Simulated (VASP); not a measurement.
# Li2O in VASP: further runs

Li2O is run at these levels: PBEsol; tasks: single point.

Everything below comes from runs of VASP 6.6.1. Logs are shortened: lines on timing, memory, paths and dates and some standing lists are left out, and cuts for length are marked.

### 1 The cell of the first run

Symmetry: Fm-3m, No. 225, cubic system. The conventional cell has a = 4.557 Å, b = 4.557 Å, c = 4.557 Å, α = 90.00°, β = 90.00°, γ = 90.00°. Within 2.6 Å of Li (site symmetry -43m) lie 4 O at 1.97 Å and 6 Li at 2.28 Å. O (site symmetry m-3m) has 8 Li at 1.97 Å within 2.6 Å.

### 2 Single point, PBEsol (volume scaled by 0.96)

Contents of INCAR:

```
SYSTEM = Li2O
PREC     = Accurate       ! precision mode
ENCUT    = 750            ! plane-wave cutoff, eV
EDIFF    = 1E-6           ! SCF threshold, eV
ISMEAR   = -1             ! smearing method
SIGMA    = 0.03           ! smearing width, eV
LREAL    = .FALSE.        ! projectors in reciprocal space
LASPH    = .TRUE.         ! aspherical terms in the spheres
NELM     = 120            ! most SCF steps
ALGO     = Normal         ! electronic algorithm
ISIF     = 2              ! what is computed and relaxed
LWAVE    = .FALSE.        ! write WAVECAR
LCHARG   = .FALSE.        ! write CHGCAR
GGA      = PS             ! functional
NBANDS   = 13             ! bands
GGA_COMPAT= .FALSE.
```

Contents of KPOINTS:

```
Automatic mesh
0
G
  9 9 9
  0 0 0
```

Contents of POSCAR:

```
Li2O
1.0
    0.0000000000      2.2782867143      2.2782867143
    2.2782867143      0.0000000000      2.2782867143
    2.2782867143      2.2782867143      0.0000000000
Li O
2 1
Direct
    0.2500000000      0.2500000000      0.2500000000
    0.7500000000      0.7500000000      0.7500000000
    0.0000000000      0.0000000000      0.0000000000
```

Potentials or basis: VASP PAW PBE potentials, release 64 (Li_sv, O).

The run is started by

```sh
$ cat potpaw_PBE.64/Li_sv/POTCAR potpaw_PBE.64/O/POTCAR > POTCAR
$ mpirun -np 1 vasp_std > vasp.out
```

OUTCAR:

```text
SYSTEM = Li2O
   PREC = Accurate
   ENCUT = 750
   EDIFF = 1E-6
   ISMEAR = -1
   LREAL = .FALSE.
   LASPH = .TRUE.
   NELM = 120
   ISIF = 2
   GGA = PS

 ion  position               nearest neighbor table
   1  0.250  0.250  0.250-   3 1.97   3 1.97   3 1.97   3 1.97   2 2.28   2 2.28   2 2.28   2 2.28
                             2 2.28   2 2.28
   2  0.750  0.750  0.750-   3 1.97   3 1.97   3 1.97   3 1.97   1 2.28   1 2.28   1 2.28   1 2.28
                             1 2.28   1 2.28
   3  0.000  0.000  0.000-   2 1.97   2 1.97   2 1.97   1 1.97   2 1.97   1 1.97   1 1.97   1 1.97

  LATTYP: Found a face centered cubic cell.
 ALAT       =     4.5565734286

  Lattice vectors:

 A1 = (   0.0000000000,   2.2782867143,   2.2782867143)
 A2 = (   2.2782867143,   0.0000000000,   2.2782867143)
 A3 = (   2.2782867143,   2.2782867143,   0.0000000000)

Analysis of symmetry for initial positions (statically):
=====================================================================
 Subroutine PRICEL returns:
 Original cell was already a primitive cell.

 Routine SETGRP: Setting up the symmetry group for a
 face centered cubic supercell.

 Subroutine GETGRP returns: Found 48 space group operations
 (whereof 48 operations were pure point group operations)
 out of a pool of 48 trial point group operations.

The static configuration has the point symmetry O_h .

Analysis of symmetry for dynamics (positions and initial velocities):
=====================================================================
 Subroutine PRICEL returns:
 Original cell was already a primitive cell.

 Routine SETGRP: Setting up the symmetry group for a
 face centered cubic supercell.

 Subroutine GETGRP returns: Found 48 space group operations
 (whereof 48 operations were pure point group operations)
 out of a pool of 48 trial point group operations.

The dynamic configuration has the point symmetry O_h .

 Subroutine INISYM returns: Found 48 space group operations
 (whereof 48 operations are pure point group operations),
 and found     1 'primitive' translations

----------------------------------------------------------------------------------------

                                     Primitive cell

  volume of cell :      23.6513

  direct lattice vectors                    reciprocal lattice vectors
     0.000000000  2.278286714  2.278286714    -0.219463159  0.219463159  0.219463159
     2.278286714  0.000000000  2.278286714     0.219463159 -0.219463159  0.219463159
     2.278286714  2.278286714  0.000000000     0.219463159  0.219463159 -0.219463159

  length of vectors
     3.221983970  3.221983970  3.221983970     0.380121342  0.380121342  0.380121342

  position of ions in fractional coordinates (direct lattice)
     0.250000000  0.250000000  0.250000000
     0.750000000  0.750000000  0.750000000
     0.000000000  0.000000000  0.000000000

  ion indices of the primitive-cell ions
   primitive index   ion index
                 1           1
                 2           2
                 3           3

----------------------------------------------------------------------------------------

 KPOINTS: Automatic mesh

Automatic generation of k-mesh.
 Grid dimensions read from file:
 generate k-points for:    9    9    9

 Generating k-lattice:

  Cartesian coordinates                     Fractional coordinates (reciprocal lattice)
    -0.024384795  0.024384795  0.024384795     0.111111111  0.000000000  0.000000000
     0.024384795 -0.024384795  0.024384795     0.000000000  0.111111111  0.000000000
     0.024384795  0.024384795 -0.024384795     0.000000000  0.000000000  0.111111111

  Length of vectors
     0.042235705  0.042235705  0.042235705

  Shift w.r.t. Gamma in fractional coordinates (k-lattice)
     0.000000000  0.000000000  0.000000000

 Subroutine IBZKPT returns following result:
 ===========================================

 Found     35 irreducible k-points:

 Following reciprocal coordinates:
            Coordinates               Weight
  0.000000  0.000000  0.000000      1.000000
  0.111111  0.000000  0.000000      8.000000
  0.222222  0.000000  0.000000      8.000000
  0.333333  0.000000  0.000000      8.000000
  0.444444  0.000000  0.000000      8.000000
  0.111111  0.111111  0.000000      6.000000
[... 16 lines left out ...]
 -0.333333  0.333333  0.000000     12.000000
  0.444444  0.444444  0.000000      6.000000
 [... further k-points ...]
   k-points           NKPTS =     35   k-points in BZ     NKDIM =     35   number of bands    NBANDS=     13
   number of dos      NEDOS =    301   number of ions     NIONS =      3
   total plane-waves  NPLWV =  27000
   dimension x,y,z NGX =    30 NGY =   30 NGZ =   30
   dimension x,y,z NGXF=    60 NGYF=   60 NGZF=   60
   ions per type =               2   1
   NGX,Y,Z   is equivalent  to a cutoff of  15.48, 15.48, 15.48 a.u.
   NGXF,Y,Z  is equivalent  to a cutoff of  30.96, 30.96, 30.96 a.u.
 SYSTEM =  Li2O
   PREC   = accura    normal or accurate (medium, high low for compatibility)
   ISTART =      0    job   : 0-new  1-cont  2-samecut
   ICHARG =      2    charge: 1-file 2-atom 10-const
   ISPIN  =      1    spin polarized calculation?
   LNONCOLLINEAR =      F non collinear calculations
   LSORBIT =      F    spin-orbit coupling
   LASPH  =      T    aspherical Exc in radial PAW
   ENCUT  =  750.0 eV  55.12 Ry    7.42 a.u.   7.19  7.19  7.19*2*pi/ulx,y,z
   NELM   =    120;   NELMIN=  2; NELMDL= -5     # of ELM steps
   EDIFF  = 0.1E-05   stopping-criterion for ELM
   LREAL  =      F    real-space projection
[... 7 lines left out ...]
   TEBEG  =    0.0;   TEEND  =   0.0 temperature during run
   PSTRESS=    0.0 pullay stress
   NELECT =      12.0000    total number of electrons
   NUPDOWN=      -1.0000    fix difference up-down
   EMIN   =  10.00;   EMAX   =-10.00  energy-range for DOS
   EFERMI =   0.00;   METHOD = LEGACY
   ISMEAR =    -1;   SIGMA  =   0.03  broadening in eV -4-tet -1-fermi 0-gaus
   EFERMI_NEDOS =   21; number of points for ismear=-14 and -15
   IALGO  =     38    algorithm
   IMIX   =      4    mixing-type and parameters
     AMIX     =   0.40;   BMIX     =  1.00
     AMIX_MAG =   1.60;   BMIX_MAG =  1.00
  volume/ion in A,a.u.               =       7.88        53.20
  Fermi-wavevector in a.u.,A,eV,Ry     =   1.305720  2.467454 23.196653  1.704906
  Thomas-Fermi vector in A             =   2.436571
   LORBIT       =      0    0 simple, 1 ext, 2 COOP (PROOUT), +10 PAW based schemes
   GGA     = PS    functional components
   LHFCALC =     F    Hartree Fock is set to
   AEXX    =    0.0000 exact exchange contribution
   IVDW    =     0    specifies the selected vdW correction
   LEPSILON=     F    determine dielectric tensor
   LRPA    =     F    only Hartree local field effects (RPA)
 non-spin polarized calculation
  energy-cutoff  :      750.00
  volume of cell :       23.65
 maximum number of plane-waves:      1118
 NGX is ok and might be reduce to    30
   NGX = 15   NGY = 15   NGZ = 15

 number of electron      12.0000003 magnetization

 Free energy of the ion-electron system (eV)
  ---------------------------------------------------
  ext. energy  EPLUGINS =         0.00000000
  ---------------------------------------------------
  free energy    TOTEN  =       -14.75427471 eV

  energy without entropy =      -14.75427471  energy(sigma->0) =      -14.75427471

 E-fermi :   2.0915     XC(G=0): -10.0993

 val. band max:        1.4418642484   @ k =   0.0000   0.0000   0.0000
 cond. band min:       6.4490809398   @ k =   0.4444   0.4444   0.0000
 fundamental gap:      5.0072166914
 Fermi energy:         2.0914689189

 k-point     1 :       0.0000    0.0000    0.0000
  band No.  band energies     occupation
      1     -40.7536      2.00000
      2     -40.3547      2.00000
      3     -13.9785      2.00000
      4       1.4419      2.00000
      5       1.4419      2.00000
      6       1.4419      2.00000
      7       6.9063      0.00000
      8      13.4742      0.00000
      9      13.4742      0.00000
     10      13.4742      0.00000
     11      20.7023      0.00000
     12      20.7023      0.00000
     13      20.7023      0.00000

 k-point     2 :       0.1111    0.0000    0.0000
  band No.  band energies     occupation
      1     -40.7395      2.00000
      2     -40.3649      2.00000
      3     -13.9545      2.00000
      4       1.0080      2.00000
      5       1.3801      2.00000
      6       1.3801      2.00000
      7       7.2384      0.00000
      8      13.5189      0.00000
      9      13.6582      0.00000
     10      13.6582      0.00000
     11      19.4945      0.00000
     12      19.4945      0.00000
     13      21.1528      0.00000

 k-point     3 :       0.2222    0.0000    0.0000
  band No.  band energies     occupation
      1     -40.6996      2.00000
      2     -40.3947      2.00000
      3     -13.8898      2.00000
      4       0.0606      2.00000
      5       1.2321      2.00000
      6       1.2321      2.00000
      7       8.0629      0.00000
      8      13.4462      0.00000
      9      13.9435      0.00000
     10      13.9435      0.00000
     11      18.5141      0.00000
     12      18.5141      0.00000
     13      22.3099      0.00000
[... 305 lines left out ...]
 k-point    23 :      -0.3333    0.3333    0.0000
  band No.  band energies     occupation
      1     -40.5327      2.00000
      2     -40.5319      2.00000
      3     -13.7043      2.00000
      4      -0.9023      2.00000
      5      -0.0438      2.00000
      6       0.4934      2.00000
      7       8.8089      0.00000
      8      12.4995      0.00000
      9      14.8660      0.00000
     10      15.8391      0.00000
     11      19.3211      0.00000
     12      19.6354      0.00000
     13      24.7491      0.00000

 k-point    24 :       0.4444    0.4444    0.0000
  band No.  band energies     occupation
      1     -40.5999      2.00000
      2     -40.4623      2.00000
      3     -13.7130      2.00000
      4      -0.1835      2.00000
      5       0.0079      2.00000
      6       0.0079      2.00000
      7       6.4491      0.00000
      8      15.1626      0.00000
      9      15.1626      0.00000
     10      16.4692      0.00000
     11      17.4023      0.00000
     12      22.0331      0.00000
     13      25.3611      0.00000

 [... further k-points ...]

------------------------ aborting loop because EDIFF is reached ----------------------------------------

  FORCE on cell =-STRESS in cart. coord.  units (eV):
  Direction    XX          YY          ZZ          XY          YZ          ZX
  --------------------------------------------------------------------------------------
  -------------------------------------------------------------------------------------
  Total        0.2133450      0.2133450      0.2133450      0.0000000      0.0000000     -0.0000000
  in kB       14.4523305     14.4523305     14.4523305      0.0000000      0.0000000     -0.0000000
  external PRESSURE =      14.4523305 kB  Pullay stress =       0.0000000 kB

 VOLUME and BASIS-vectors are now :
 -----------------------------------------------------------------------------
  energy-cutoff  :      750.00
  volume of cell :       23.65
      direct lattice vectors                 reciprocal lattice vectors
     0.000000000  2.278286714  2.278286714    -0.219463159  0.219463159  0.219463159
     2.278286714  0.000000000  2.278286714     0.219463159 -0.219463159  0.219463159
     2.278286714  2.278286714  0.000000000     0.219463159  0.219463159 -0.219463159

 POSITION                                       TOTAL-FORCE (eV/Angst)
 -----------------------------------------------------------------------------------
      1.13914      1.13914      1.13914         0.000000     -0.000000     -0.000000
      3.41743      3.41743      3.41743        -0.000000      0.000000      0.000000
      0.00000      0.00000      0.00000         0.000000      0.000000      0.000000
 -----------------------------------------------------------------------------------
    total drift:                                0.000000     -0.000000      0.000000

  FREE ENERGIE OF THE ION-ELECTRON SYSTEM (eV)
  ---------------------------------------------------
  free  energy   TOTEN  =       -14.7542747122 eV

  energy  without entropy=      -14.7542747122  energy(sigma->0) =      -14.75427471
```

Wall time 16 s (1 thread of Intel Xeon Platinum 8259CL at 2.50GHz (Skylake/Cascade Lake), shared host); peak memory 0.16 GiB.

Results:

```
Free energy            : -14.7543 eV
Pressure               : 1.4 GPa
Band gap on the k mesh : 5.01 eV, indirect (least direct gap 5.46 eV)
```

Caveat: the PAW data sets were made with another functional, which shifts forces and pressure a little.

(Part 1 of 3 ends here.)
